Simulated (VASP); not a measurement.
The system is MgTe.

```
CELL_PARAMETERS angstrom
4.60670 0.00000 0.00000
-2.30335 3.98952 0.00000
0.00000 0.00000 15.01389
ATOMIC_POSITIONS crystal
Mg 0.00000 0.00000 0.99959
Mg 0.33333 0.66667 0.25002
Mg 0.00000 0.00000 0.49959
Mg 0.66667 0.33333 0.75002
Te 0.00000 0.00000 0.18750
Te 0.33333 0.66667 0.43789
Te 0.00000 0.00000 0.68750
Te 0.66667 0.33333 0.93789
```

- Program: VASP 6.6.1
- Task: relaxation of cell and atoms
- Functional: r2SCAN
- Potentials or basis: VASP PAW PBE potentials, release 64 (Mg, Te)
- Cutoff: 660 eV
- k mesh: 6 × 6 × 2
- Occupations: fermi-dirac, width 0.02 eV
- Spin: no spin polarisation

At the start: pressure -0.8 GPa; volume 34.49 Å³/atom.

Question: Where does the relaxation end?

Answer: Over 3 steps the energy falls by 2.0 meV/atom and the volume is 33.72 Å³/atom (-2.3 %); space group P6_3mc (No. 186, to 0.1 Å) before and after.

Step by step:
| step | energy change (eV) | largest force (eV/Å) | pressure (GPa) | volume (Å³) |
| --- | --- | --- | --- | --- |
| 1 | 0.0000 | 0.0027 | -0.82 | 275.93 |
| 2 | -0.0161 | 0.0024 | 0.11 | 268.94 |
| 3 | -0.0163 | 0.0023 | 0.00 | 269.72 |

Final structure:
```cif
data_structure
_symmetry_space_group_name_H-M 'P 1'
_symmetry_Int_Tables_number 1
_cell_length_a 4.5716
_cell_length_b 4.5716
_cell_length_c 14.9025
_cell_angle_alpha 90.000
_cell_angle_beta 90.000
_cell_angle_gamma 120.000
_cell_volume 269.72
loop_
_atom_site_label
_atom_site_type_symbol
_atom_site_fract_x
_atom_site_fract_y
_atom_site_fract_z
_atom_site_occupancy
Mg1 Mg 0.00000 0.00000 0.99960 1
Mg2 Mg 0.33333 0.66667 0.25002 1
Mg3 Mg 0.00000 0.00000 0.49960 1
Mg4 Mg 0.66667 0.33333 0.75002 1
Te1 Te 0.00000 0.00000 0.18750 1
Te2 Te 0.33333 0.66667 0.43789 1
Te3 Te 0.00000 0.00000 0.68750 1
Te4 Te 0.66667 0.33333 0.93789 1
```

Caveat: the PAW data sets were made with another functional, which shifts forces and pressure a little.

Timing: the r2SCAN cell relaxation behind this (8 atoms in its input) took 59 min of wall time on one MPI rank of virtual AMD Turin. Command: `mpirun -np 1 vasp_std > vasp.out`. The host was shared with other jobs, which can slow a run.
